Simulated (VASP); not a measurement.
# Zr (C2/c) in VASP: single point with r2SCAN

Aim: the single point of Zr with r2SCAN.

All numbers are computed with VASP 6.6.1; they aren't measurements. Logs are shortened: lines on timing, memory, paths and dates and some standing lists are left out, and cuts for length are marked.

## (1) The cell of the first run

Symmetry: C2/c, No. 15, monoclinic system. Conventional cell: a = 3.369 Å, b = 5.836 Å, c = 5.358 Å, α = 90.00°, β = 90.07°, γ = 90.00°. Within 4.4 Å of Zr (site symmetry 2) lie 12 Zr at 3.31 to 3.37 Å.

## (2) Single point, r2SCAN (26.34 Å³/atom)

The input, POSCAR:

```
Zr
1.0
   -1.8608796988      2.2661153656      1.6600184564
    2.2661153656     -1.8608796988      1.6600184564
    3.7326133161      3.7326133161     -0.9178285903
Zr
2
Direct
    0.0416017403      0.9583982597      0.0000000000
    0.7083982597      0.2916017403      0.5000000000
```

The input, INCAR.step1:

```
SYSTEM = Zr
PREC = Accurate ; ENCUT = 520
ISMEAR = -1 ; SIGMA = 0.1
LREAL = .False. ; LASPH = .True.
NELM = 80 ; NBANDS = 19
GGA = PE ; ALGO = Normal
EDIFF = 1E-4 ; LWAVE = .True.
LCHARG = .False.
```

The input, INCAR.step2:

```
SYSTEM = Zr
PREC = Accurate ; ENCUT = 520
EDIFF = 1E-6 ; ISMEAR = -1
SIGMA = 0.1 ; LREAL = .False.
LASPH = .True. ; NELM = 80
ALGO = Normal ; ISIF = 2
LWAVE = .False. ; LCHARG = .False.
METAGGA = R2SCAN ; LMIXTAU = .True.
NBANDS = 19 ; ISTART = 1
```

The input, KPOINTS:

```
regular mesh
0
Gamma
  13 13 7
  0 0 0
```

Potentials or basis: VASP PAW PBE potentials, release 64 (Zr_sv).

The run is started by

```bash
$ cat potpaw_PBE.64/Zr_sv/POTCAR > POTCAR
$ cp INCAR.step1 INCAR
$ mpirun -np 1 vasp_std > vasp.out
$ cp INCAR.step2 INCAR
$ mpirun -np 1 vasp_std > vasp.out
```

OUTCAR:

```text
SYSTEM = Zr
   PREC = Accurate
   ENCUT = 520
   EDIFF = 1E-6
   ISMEAR = -1
   LREAL = .False.
   LASPH = .True.
   NELM = 80
   ISIF = 2
   METAGGA = R2SCAN
   ISTART = 1

 ion  position               nearest neighbor table
   1  0.042  0.958  0.000-   2 3.31   2 3.31   2 3.31   2 3.31   2 3.31   2 3.31
   2  0.708  0.292  0.500-   1 3.31   1 3.31   1 3.31   1 3.31   1 3.31   1 3.31

  LATTYP: Found a base centered monoclinic cell.
 ALAT       =     3.3691359417
 B/A-ratio  =     1.7323291470
 C/A-ratio  =     1.5902924095
 COS(beta)  =    -0.0012214314

  Lattice vectors:

 A1 = (  -1.8608796988,   2.2661153656,   1.6600184564)
 A2 = (   2.2661153656,  -1.8608796988,   1.6600184564)
 A3 = (   3.7326133161,   3.7326133161,  -0.9178285903)

Analysis of symmetry for initial positions (statically):
=====================================================================
 Subroutine PRICEL returns:
 Original cell was already a primitive cell.

 Routine SETGRP: Setting up the symmetry group for a
 base centered monoclinic supercell.

 Subroutine GETGRP returns: Found  4 space group operations
 (whereof  2 operations were pure point group operations)
 out of a pool of  4 trial point group operations.

The static configuration has the point symmetry C_2 .
 The point group associated with its full space group is C_2h.

Analysis of symmetry for dynamics (positions and initial velocities):
=====================================================================
 Subroutine PRICEL returns:
 Original cell was already a primitive cell.

 Routine SETGRP: Setting up the symmetry group for a
 base centered monoclinic supercell.

 Subroutine GETGRP returns: Found  4 space group operations
 (whereof  2 operations were pure point group operations)
 out of a pool of  4 trial point group operations.

The dynamic configuration has the point symmetry C_2 .
 The point group associated with its full space group is C_2h.

 Subroutine INISYM returns: Found  4 space group operations
 (whereof  2 operations are pure point group operations),
 and found     1 'primitive' translations

----------------------------------------------------------------------------------------

                                     Primitive cell
[... 84 lines left out ...]
   ICHARG =      0    charge: 1-file 2-atom 10-const
   ISPIN  =      1    spin polarized calculation?
   LNONCOLLINEAR =      F non collinear calculations
   LSORBIT =      F    spin-orbit coupling
   LASPH  =      T    aspherical Exc in radial PAW
   ENCUT  =  520.0 eV  38.22 Ry    6.18 a.u.   6.27  6.27  9.96*2*pi/ulx,y,z
   NELM   =     80;   NELMIN=  2; NELMDL=  0     # of ELM steps
   EDIFF  = 0.1E-05   stopping-criterion for ELM
   LREAL  =      F    real-space projection
   EDIFFG = 0.1E-04   stopping-criterion for IOM
   NSW    =      0    number of steps for IOM
   IBRION =     -1    ionic relax: 0-MD 1-quasi-New 2-CG
   NFREE  =      0    steps in history (QN), initial steepest desc. (CG)
   ISIF   =      2    stress and relaxation
   ISYM   =      2    0-nonsym 1-usesym 2-fastsym
   POTIM  = 0.5000    time-step for ionic-motion
   TEBEG  =    0.0;   TEEND  =   0.0 temperature during run
   PSTRESS=    0.0 pullay stress
   NELECT =      24.0000    total number of electrons
   NUPDOWN=      -1.0000    fix difference up-down
   EMIN   =  10.00;   EMAX   =-10.00  energy-range for DOS
   EFERMI =   0.00;   METHOD = LEGACY
   ISMEAR =    -1;   SIGMA  =   0.10  broadening in eV -4-tet -1-fermi 0-gaus
   EFERMI_NEDOS =   21; number of points for ismear=-14 and -15
   IALGO  =     38    algorithm
   IMIX   =      4    mixing-type and parameters
     AMIX     =   0.40;   BMIX     =  1.00
     AMIX_MAG =   1.60;   BMIX_MAG =  1.00
  volume/ion in A,a.u.               =      26.34       177.75
  Fermi-wavevector in a.u.,A,eV,Ry     =   1.259702  2.380491 21.590380  1.586848
  Thomas-Fermi vector in A             =   2.393248
   LORBIT       =      0    0 simple, 1 ext, 2 COOP (PROOUT), +10 PAW based schemes
   METAGGA = R2SCAN    functional components
   LHFCALC =     F    Hartree Fock is set to
   AEXX    =    0.0000 exact exchange contribution
   IVDW    =     0    specifies the selected vdW correction
   LEPSILON=     F    determine dielectric tensor
   LRPA    =     F    only Hartree local field effects (RPA)
 non-spin polarized calculation
  energy-cutoff  :      520.00
  volume of cell :       52.68
 maximum number of plane-waves:      1433
 NGX is ok and might be reduce to    28

 number of electron      24.0000000 magnetization

 Free energy of the ion-electron system (eV)
  ---------------------------------------------------
  ext. energy  EPLUGINS =         0.00000000
  ---------------------------------------------------
  free energy    TOTEN  =       -45.35883654 eV

  energy without entropy =      -45.29303333  energy(sigma->0) =      -45.32593493

 E-fermi :   7.7126     XC(G=0): -11.3496

 val. band max:        7.6751781793   @ k =  -0.0000  -0.0000   0.4286
 cond. band min:       7.7172580512   @ k =  -0.0769  -0.0769   0.4286
 fundamental gap:      0.0420798719
 Fermi energy:         7.7125770715

 k-point     1 :       0.0000    0.0000    0.0000
  band No.  band energies     occupation
      1     -43.1093      2.00000
      2     -43.0097      2.00000
      3     -20.7617      2.00000
      4     -20.1447      2.00000
      5     -20.1444      2.00000
      6     -20.0509      2.00000
[... 505 lines left out ...]
      6     -20.3416      2.00000
[... 11 lines left out ...]
     18      12.3363      0.00000
     19      13.2962      0.00000

 [... further k-points ...]

------------------------ aborting loop because EDIFF is reached ----------------------------------------

  FORCE on cell =-STRESS in cart. coord.  units (eV):
  Direction    XX          YY          ZZ          XY          YZ          ZX
  --------------------------------------------------------------------------------------
  -------------------------------------------------------------------------------------
  Total       -2.9637189     -2.9637189     -2.9211040     -0.0484813      0.0210418      0.0210418
  in kB      -90.1394520    -90.1394520    -88.8433497     -1.4745247      0.6399729      0.6399726
  external PRESSURE =     -89.7074179 kB  Pullay stress =       0.0000000 kB

 VOLUME and BASIS-vectors are now :
 -----------------------------------------------------------------------------
  energy-cutoff  :      520.00
  volume of cell :       52.68
      direct lattice vectors                 reciprocal lattice vectors
    -1.860879699  2.266115366  1.660018456    -0.085200714  0.157106336  0.292424844
     2.266115366 -1.860879699  1.660018456     0.157106336 -0.085200714  0.292424844
     3.732613316  3.732613316 -0.917828590     0.130051146  0.130051146 -0.031747456

 POSITION                                       TOTAL-FORCE (eV/Angst)
 -----------------------------------------------------------------------------------
      2.09443     -1.68919      1.66002        -0.000435      0.000435      0.000000
      1.20887      2.92898      1.20110         0.000435     -0.000435     -0.000000
 -----------------------------------------------------------------------------------
    total drift:                                0.000000      0.000000     -0.000000

  FREE ENERGIE OF THE ION-ELECTRON SYSTEM (eV)
  ---------------------------------------------------
  free  energy   TOTEN  =       -45.3588365353 eV

  energy  without entropy=      -45.2930333276  energy(sigma->0) =      -45.32593493
```

OUTCAR.step1:

```text
SYSTEM = Zr
   PREC = Accurate
   ENCUT = 520
   ISMEAR = -1
   LREAL = .False.
   LASPH = .True.
[... 754 lines left out ...]
      2.09443     -1.68919      1.66002        -0.000320      0.000320      0.000000
      1.20887      2.92898      1.20110         0.000320     -0.000320     -0.000000
 -----------------------------------------------------------------------------------
    total drift:                                0.000000      0.000000     -0.000000

  FREE ENERGIE OF THE ION-ELECTRON SYSTEM (eV)
  ---------------------------------------------------
  free  energy   TOTEN  =       -16.8973185427 eV

  energy  without entropy=      -16.8189432824  energy(sigma->0) =      -16.85813091
```

It took 14 min on 1 thread of AMD EPYC 9R45 (Zen 5), shared host; peak memory 0.35 GiB.

Results:

```
Free energy            : -45.3588 eV
Pressure               : -9.0 GPa
Band gap on the k mesh : zero (bands 12 and 13 overlap by 1.29 eV)
```

Stress tensor (GPa, compression positive):
```
-9.01 -0.15  0.06
-0.15 -9.01  0.06
 0.06  0.06 -8.88
```

Levels at points of the mesh, in eV from the Fermi level:
```tsv
k point	band 9	band 10	band 11	band 12	band 13	band 14	band 15	band 16
(0.00, 0.00, 0.00)	-5.76	-2.86	0.64	0.95	0.96	1.09	1.58	1.58
```

Caveat: the cell stands under tension; the PAW data sets were made with another functional, which shifts forces and pressure a little.

The gap in the log of VASP goes by the Fermi energy; the results here count the filled bands.